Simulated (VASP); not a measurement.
A run of VASP 6.6.1 is set up as follows.

File POSCAR:

```
GaSb
1.0
    0.0000000000      3.0590000000      3.0590000000
    3.0590000000      0.0000000000      3.0590000000
    3.0590000000      3.0590000000      0.0000000000
Ga Sb
1 1
Direct
    0.0000000000      0.0000000000      0.0000000000
    0.2500000000      0.2500000000      0.2500000000
```

Contents of INCAR.step1:

```
  ALGO = Normal
  EDIFF = 1E-5
  EDIFFG = -0.005
  ENCUT = 550
  GGA = PE
  GGA_COMPAT = F
  IBRION = 2
  ISIF = 3
  ISMEAR = 0
  LASPH = T
  LCHARG = F
  LREAL = F
  LWAVE = T
  NELM = 120
  NELMIN = 4
  NSW = 100
  PREC = Accurate
  SIGMA = 0.01
```

The input INCAR.step2:

```
  ALGO = Normal
  BPARAM = 11.95
  CPARAM = 0.0093
  EDIFF = 1E-7
  EDIFFG = -0.02
  ENCUT = 550
  GGA_COMPAT = F
  IBRION = 2
  ISIF = 3
  ISMEAR = 0
  ISTART = 1
  IVDW_NL = 2
  LASPH = T
  LCHARG = F
  LMIXTAU = T
  LREAL = F
  LUSE_VDW = T
  LWAVE = F
  METAGGA = R2SCAN
  NELM = 120
  NELMIN = 4
  NSW = 60
  PREC = Accurate
  SIGMA = 0.01
```

Contents of KPOINTS:

```
k-points
0
Gamma
  6 6 6
```

Potentials or basis: VASP PAW PBE potentials, release 64 (Ga_d, Sb).

Command:

```sh
$ cat potpaw_PBE.64/Ga_d/POTCAR potpaw_PBE.64/Sb/POTCAR > POTCAR
$ cp INCAR.step1 INCAR
$ mpirun -np 1 vasp_std > vasp.out
$ cp INCAR.step2 INCAR
$ mpirun -np 1 vasp_std > vasp.out
```

Question: Predict the relaxed cell.

Answer: a = 4.319 Å, b = 4.319 Å, c = 4.319 Å, α = 60.00°, β = 60.00°, γ = 60.00°.

Question: Estimate the space group after relaxing (to 0.1 Å).

Answer: F-43m (No. 216).

Question: Estimate the relaxed volume.

Answer: 28.48 Å³/atom.

Question: Predict the band gap on the k mesh.

Answer: 0.49 eV.

Final structure:
```
Ga Sb
1.0
     0.00000    3.05385    3.05385
     3.05385    0.00000    3.05385
     3.05385    3.05385    0.00000
Ga Sb
1 1
Direct
  0.00000 0.00000 0.00000
  0.25000 0.25000 0.25000
```

Caveat: semilocal functionals underestimate gaps, and a narrow one can read as zero; the PAW data sets were made with another functional, which shifts forces and pressure a little; spin-orbit coupling is left out, which moves the levels of the heavy elements. r2SCAN opens gaps a little over a GGA but as a rule still falls short of measured ones.

The VASP run behind this (2 atoms in its input) needed 4.2 min on one MPI rank of Intel Xeon 8481C. The host was shared with other jobs.
